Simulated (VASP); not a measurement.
A run of VASP 6.6.1 is set up as follows.

Contents of INCAR:

```
SYSTEM = PtW12
  PREC = Accurate
  ENCUT = 520
  EDIFF = 1E-6
  ISMEAR = 0
  SIGMA = 0.1
  LREAL = .FALSE.
  LASPH = .TRUE.
  NELM = 100
  ALGO = Normal
  ISIF = 2
  LWAVE = .FALSE.
  LCHARG = .FALSE.
  LDIPOL = .TRUE.
  IDIPOL = 3
  DIPOL = 0.5 0.5 0.328
  NBANDS = 101
```

File KPOINTS:

```
regular mesh
0
G
  5 5 1
  0 0 0
```

POSCAR

```
PtW12
1.0
    5.4319816376      0.0000000000      0.0000000000
   -1.8106605459      5.1213214017      0.0000000000
    0.0000000000      0.0000000000     19.7903917603
W Pt
12 1
Direct
    0.2500000000      0.2500000000      0.2021182829
    0.2500000000      0.7500000000      0.2021182829
    0.7500000000      0.2500000000      0.2021182829
    0.7500000000      0.7500000000      0.2021182829
    0.0000000000      0.0000000000      0.3105119034
    0.0000000000      0.5000000000      0.3105119034
    0.5000000000      0.0000000000      0.3105119034
    0.5000000000      0.5000000000      0.3105119034
    0.2500000000      0.2500000000      0.4189099367
    0.2500000000      0.7500000000      0.4189099367
    0.7500000000      0.2500000000      0.4189099367
    0.7500000000      0.7500000000      0.4189099367
    0.2500000000      0.3333333333      0.5318127477
```

Potentials or basis: VASP PAW LDA potentials, release 64 (W_sv, Pt).

Run with:

```sh
$ cat potpaw_LDA.64/W_sv/POTCAR potpaw_LDA.64/Pt/POTCAR > POTCAR
$ mpirun -np 1 vasp_std > vasp.out
```

Predict the band gap on the k mesh.

zero (bands 89 and 90 overlap by 1.33 eV).

Predict the largest force.

1.179 eV/Å.

Forces in eV/Å, atoms in the order of the input:
```
W    0.018 -0.026 -0.068
W   -0.002  0.043 -0.185
W   -0.019 -0.025 -0.194
W    0.026  0.047  0.164
W   -0.166 -0.245 -0.695
W    0.111 -0.086 -0.058
W   -0.054  0.037 -0.240
W    0.115  0.181 -0.587
W    0.396 -0.929 -0.322
W   -0.116 -0.116  1.121
W   -0.047  0.095  0.814
W    0.135 -0.049 -0.028
Pt  -0.399  1.074  0.278
```

Caveat: spin-orbit coupling is left out, which moves the levels of the heavy elements.

Cost: the LDA single point behind this (13 atoms in its input) needed 44 min of wall time on one MPI rank of Intel Xeon Platinum 8488C (Sapphire Rapids). The host was shared, so the time is rough.
